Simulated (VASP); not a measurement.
The system is Ta3Sb.

```xyz
8
Lattice="5.2650 0.0000 0.0000 0.0000 5.2650 0.0000 0.0000 0.0000 5.2650" Properties=species:S:1:pos:R:3 pbc="T T T"
Ta    1.3162    0.0000    2.6325
Ta    2.6325    3.9487    0.0000
Ta    3.9487    0.0000    2.6325
Ta    2.6325    1.3162    0.0000
Ta    0.0000    2.6325    3.9487
Ta    0.0000    2.6325    1.3162
Sb    0.0000    0.0000    0.0000
Sb    2.6325    2.6325    2.6325
```

* Program: VASP 6.6.1
* Task: relaxation of cell and atoms
* Functional: LDA
* Potentials or basis: VASP PAW LDA potentials, release 64 (Ta_pv, Sb)
* Cutoff: 600 eV
* k mesh: 8 × 8 × 8
* Occupations: gaussian, width 0.1 eV
* Spin: no spin polarisation

At the start: pressure -6.4 GPa; volume 18.24 Å³/atom.

How do energy, volume and symmetry change on relaxing?

Over 4 steps the energy falls by 11.8 meV/atom and the volume is 17.67 Å³/atom (-3.2 %); space group Pm-3n (No. 223, to 0.1 Å) before and after.

The path:
```
step  energy change (eV)  largest force (eV/Å)  pressure (GPa)  volume (Å³)
   1              0.0000                0.0000           -6.37       145.95
   2              0.4591                0.0000           18.63       131.16
   3             -0.0942                0.0000           -0.19       141.46
   4             -0.0943                0.0000           -0.01       141.34
```

Final structure:
```cif
data_structure
_symmetry_space_group_name_H-M 'P 1'
_symmetry_Int_Tables_number 1
_cell_length_a 5.2090
_cell_length_b 5.2090
_cell_length_c 5.2090
_cell_angle_alpha 90.000
_cell_angle_beta 90.000
_cell_angle_gamma 90.000
_cell_volume 141.34
loop_
_atom_site_label
_atom_site_type_symbol
_atom_site_fract_x
_atom_site_fract_y
_atom_site_fract_z
_atom_site_occupancy
Ta1 Ta 0.25000 0.00000 0.50000 1
Ta2 Ta 0.50000 0.75000 0.00000 1
Ta3 Ta 0.75000 0.00000 0.50000 1
Ta4 Ta 0.50000 0.25000 0.00000 1
Ta5 Ta 0.00000 0.50000 0.75000 1
Ta6 Ta 0.00000 0.50000 0.25000 1
Sb1 Sb 0.00000 0.00000 0.00000 1
Sb2 Sb 0.50000 0.50000 0.50000 1
```

The LDA cell relaxation behind this (8 atoms in its input) took 15 min (wall time) on one MPI rank of Intel Xeon 6975P-C (Granite Rapids). Launch command: `mpirun -np 1 vasp_std > vasp.out`. The host was shared, so the time is rough.
